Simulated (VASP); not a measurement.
Runs of VASP 6.6.1 on Rh. The structure is that of space group Fm-3m (No. 225), or close to it. The cells are those of the table. 

| cell | smearing | gap on the mesh (eV) | pressure (GPa) |
| --- | --- | --- | --- |
| a = 2.627 Å, angles 60.0°, 1 atom | gaussian 0.1 eV | none | 11.5 |
| a = 2.572 Å, angles 60.0°, 1 atom | gaussian 0.1 eV | none | (a) |
| a = 2.657 Å, angles 60.0°, 1 atom | fermi-dirac 0.15 eV | none | 1.0 |
| a = 2.600 Å, angles 60.0°, 1 atom | gaussian 0.1 eV | none | 24.2 |

Alike in all rows: task single point; level LDA; potentials or basis VASP PAW LDA potentials, release 64 (Rh_pv); no spin polarisation; k mesh 20 × 20 × 20; cutoff (eV) 500.

**Question.** Fill in the values left out.

**Answer.** (a) 39.4.

Caveats: the cell stands under pressure (at least some runs).

A k mesh can miss the band edges, and the runs leave out spin-orbit coupling on Rh.

A gap of «none» marks levels without a gap at the run's occupations.

Cost: 4 timed runs behind this (LDA single point) took 24 to 42 s of wall time each, on one MPI rank of Intel Xeon (Emerald Rapids) or Intel Xeon 8481C. Launch command: `mpirun -np 1 vasp_std > vasp.out`. The hosts were shared with other jobs, which can slow a run.
